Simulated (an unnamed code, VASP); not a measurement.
**Mg3Se: VASP beside the unnamed code**

The input INCAR:

```
PREC     = Accurate       # precision mode
ENCUT    = 600            # plane-wave cutoff, eV
EDIFF    = 1E-6           # SCF threshold, eV
ISMEAR   = 0              # smearing method
SIGMA    = 0.1            # smearing width, eV
LREAL    = F              # projectors in reciprocal space
LASPH    = T              # aspherical terms in the spheres
NELM     = 100            # most SCF steps
ALGO     = Normal         # electronic algorithm
ISIF     = 3              # what is computed and relaxed
LWAVE    = F              # write WAVECAR
LCHARG   = F              # write CHGCAR
GGA      = PE             # functional
IBRION   = 2              # ionic algorithm
NSW      = 90             # ionic steps
EDIFFG   = -0.04          # ionic threshold
```

Contents of KPOINTS:

```
Automatic mesh
0
Gamma
  6 6 6
```

Contents of POSCAR:

```
Mg3Se
1.0
   -2.0475119400      3.1076553600      3.3041646800
    2.0475119400     -3.1076553600      3.3041646800
    2.0475119400      3.1076553600     -3.3041646800
Mg Se
3 1
Direct
    0.3110522100      0.5000000000      0.8110522100
    0.6889477900      0.5000000000      0.1889477900
    0.5000000000      0.0000000000      0.5000000000
    0.0000000000      0.5000000000      0.5000000000
```

Input for the unnamed code:

```yaml
crystal:
  lattice:
    - [-2.04751194, 3.10765536, 3.30416468]
    - [2.04751194, -3.10765536, 3.30416468]
    - [2.04751194, 3.10765536, -3.30416468]
  atoms:
    - { symbol: Mg, position: [0.31105221, 0.5, 0.81105221] }
    - { symbol: Mg, position: [0.68894779, 0.5, 0.18894779] }
    - { symbol: Mg, position: [0.5, 0.0, 0.5] }
    - { symbol: Se, position: [0.0, 0.5, 0.5] }
basis:
  ecutwfc: 420
kpoints:
  mp_grid: { grid: [6, 6, 6] }
hamiltonian:
  xc: pbe
scf:
  occupations: { method: gaussian, width: 0.1 }
  lower_state_search: "off"
output:
  forces: true
  stress: true
  eigenvalues: true
relax:
  adjacent_minimum: "off"
  f_tol: 0.04
  max_steps: 70
  cell: { stress_tol: 0.4 }
```

Alike in both runs: task relaxation of cell and atoms; functional PBE; k mesh 6 × 6 × 6; occupations gaussian, width 0.1 eV; no spin polarisation.

|  | VASP | unnamed code |
| --- | --- | --- |
| version | VASP 6.6.1 | unnamed code |
| potentials or method | VASP PAW PBE potentials, release 64 (Mg, Se), cutoff 600 eV | scalar-relativistic, plane waves, PAW |
| valence electrons in the cell | 12 | 46 |

The unnamed code gave:

- gap on the k mesh at the Fermi level, each at its own relaxed structure (eV): none
- relaxed volume (Å³/atom): 26.16
- relaxed cell length with the largest relative difference (Å): 6.322

**Question.** What did VASP give for the same quantities?

**Answer.** gap on the k mesh at the Fermi level, each at its own relaxed structure (eV): none; relaxed volume (Å³/atom): 26.20; relaxed cell length with the largest relative difference (Å): 6.355.

A gap of «none» marks a metal or a gap that the smearing closes. VASP's potentials hold 12 valence electrons a cell and the unnamed code's 46, so a difference there can come from the potentials and not from the codes.

Noted on VASP's run: the volume moved by over 15 %.

Time and hardware:

- unnamed code: 112 s of wall time on 1 thread of an Intel Xeon Platinum 8488C (Sapphire Rapids), started by `dft run input.yaml --threads 1 --pin off --max-ram 2560MiB --backend cpu --events-out ev --progress --plain --runs-dir out`.

Each run was timed once on a shared host, so it is rough. The unnamed code's time covers its whole relaxation, of 25 steps. The unnamed code was a development build.
